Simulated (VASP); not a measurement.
A run of VASP 6.6.1:

The input INCAR:

```
PREC = Accurate
ENCUT = 520
EDIFF = 1E-6
ISMEAR = 0
SIGMA = 0.05
LREAL = F
LASPH = T
NELM = 80
ALGO = Normal
ISIF = 2
LWAVE = F
LCHARG = T
GGA = CA
LVHAR = T
NBANDS = 35
KPAR = 4
```

The input KPOINTS:

```
Automatic mesh
0
Gamma
  12 12 2
```

Contents of POSCAR:

```
Te2Mo
1.0
    3.4699282939      0.0000000000      0.0000000000
   -1.7349641469      3.0050460519      0.0000000000
    0.0000000000      0.0000000000     25.1285054592
Te Mo
4 2
Direct
    0.3030068593      0.6444661469      0.0652056089
    0.6988101284      0.3568639804      0.7918890471
    0.6969931407      0.3555338531      0.9347943911
    0.3011898716      0.6431360196      0.2081109529
    0.3644073091      0.6894143957      0.8632306751
    0.6355926909      0.3105856043      0.1367693249
```

Potentials or basis: VASP PAW LDA potentials, release 64 (Te, Mo_sv).

Run with:

```console
$ cat potpaw_LDA.64/Te/POTCAR potpaw_LDA.64/Mo_sv/POTCAR > POTCAR
$ mpirun -np 4 vasp_std > vasp.out
```

Hardware: 4 MPI ranks on Intel(R) Xeon(R) Platinum 8375C CPU @ 2.90GHz (Ice Lake) (shared host).

Estimate the wall time of this run.

It took 15 min on 4 MPI ranks on Intel(R) Xeon(R) Platinum 8375C CPU @ 2.90GHz (Ice Lake), on a shared host, peak memory 1.1 GiB a rank. Counts: scf iterations 24, k points 148.
